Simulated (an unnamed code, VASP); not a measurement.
TaSi2 in VASP and in the unnamed code

```xyz
9
Lattice="4.7839 0.0000 0.0000 -2.3920 4.1430 0.0000 0.0000 0.0000 6.5700" Properties=species:S:1:pos:R:3 pbc="T T T"
Ta   -1.1960    2.0715    2.1900
Ta    1.1960    2.0715    4.3800
Ta    2.3920    0.0000    0.0000
Si    1.1407    0.6586    2.1900
Si   -1.2512    3.4844    4.3800
Si    2.3920    2.8258    0.0000
Si    1.2512    3.4844    2.1900
Si    3.6432    0.6586    4.3800
Si    0.0000    1.3172    0.0000
```

Alike in both runs: task relaxation of cell and atoms; functional revPBE; dispersion D3(BJ); k mesh 7 × 7 × 4; occupations fermi-dirac, width 0.05 eV; no spin polarisation.

|  | VASP | unnamed code |
| --- | --- | --- |
| version | VASP 6.6.1 | unnamed code |
| potentials or method | VASP PAW PBE potentials, release 64 (Ta_pv, Si) | unnamed-code PAW |
| plane-wave cutoff (eV) | 600 | 420 |
| valence electrons in the cell | 57 | 63 |

|  | VASP | unnamed code | unnamed code less VASP |
| --- | --- | --- | --- |
| gap on the k mesh at the Fermi level, each at its own relaxed structure (eV) | none | none | - |
| relaxed volume (Å³/atom) | 13.90 | 13.91 | +0.006 |
| relaxed length of the cell vector where the two differ most in proportion (Å) | 4.708 | 4.709 | +0.0007 |

VASP's potentials were made for PBE, not for revPBE. A gap of «none» marks a metal or a gap that the smearing closes. VASP's potentials hold 57 valence electrons a cell and the unnamed code's 63, so a difference there can come from the potentials and not from the codes.

Spin-orbit coupling is off throughout. Noted on the unnamed code's run: the plane-wave basis is chosen anew once the cell has moved, so the energies of steps on either side of that aren't comparable.

Run times:

- unnamed code: 100 s of wall time on 4 threads of an Intel Xeon at 2.5 GHz (Skylake/Cascade Lake), started by `dft run input.yaml --threads 4 --pin off --max-ram 11264MiB --backend cpu --events-out ev --progress --plain --runs-dir out`.

Each time is that of a single run on a shared host, so it is rough. The unnamed code's time covers its whole relaxation, of 6 steps. The unnamed code was a development build.
